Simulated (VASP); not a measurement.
## MoWN2: single point with PBE

Crystal: MoWN2.

```
CELL_PARAMETERS angstrom
3.19969 -0.05796 -0.05576
-1.65005 2.85697 0.14850
-0.09105 0.22745 5.50751
ATOMIC_POSITIONS crystal
W 0.83567 0.11693 0.21023
Mo 0.16126 0.76393 0.69068
N 0.78892 0.07593 0.51552
N 0.15702 0.78018 0.06086
```

| Quantity | Value |
| --- | --- |
| Program | VASP 6.6.1 |
| Task | single point |
| Functional | PBE |
| Potentials or basis | VASP PAW PBE potentials, release 64 (W_sv, Mo_sv, N) |
| Cutoff | 600 eV |
| k mesh | 3 × 3 × 1 |
| Occupations | fermi-dirac, width 0.15 eV |
| Spin | no spin polarisation |
| Dipole correction | no |
| Further INCAR settings | ALGO = Normal; EDIFF = 1e-06; NBANDS = 27 |

- Pressure: 12.7 GPa
- Largest force: 11.857 eV/Å
- Band gap on the k mesh: zero (band 19 reaches 9.76 eV, above the bottom of band 20 at 9.48 eV)

Forces in eV/Å, atoms in the order of the input:
```
W    -0.004  -1.349 -10.460
Mo   -1.476  -0.893  -1.140
N     1.082   1.431  11.721
N     0.398   0.811  -0.121
```

Stress tensor (GPa, compression positive):
```
 0.59  5.10 -5.44
 5.10 -5.29 -9.12
-5.44 -9.12 42.88
```

Levels at points of the mesh, in eV from the Fermi level:
| k point | band 16 | band 17 | band 18 | band 19 | band 20 | band 21 | band 22 | band 23 |
| --- | --- | --- | --- | --- | --- | --- | --- | --- |
| (0.00, 0.00, 0.00) | -5.49 | -1.46 | -1.11 | -0.99 | -0.03 | 0.43 | 0.74 | 2.37 |

Wall time 8.6 s on 1 thread of Intel(R) Xeon(R) 6975P-C (Granite Rapids) (shared host), peak memory 0.18 GiB.

Caveat: the k points lie up to 1.14 Å⁻¹ apart; spin-orbit coupling is left out, which moves the levels of the heavy elements; forces of over 1 eV/Å act on the atoms, so gaps and moduli don't describe the material at rest.
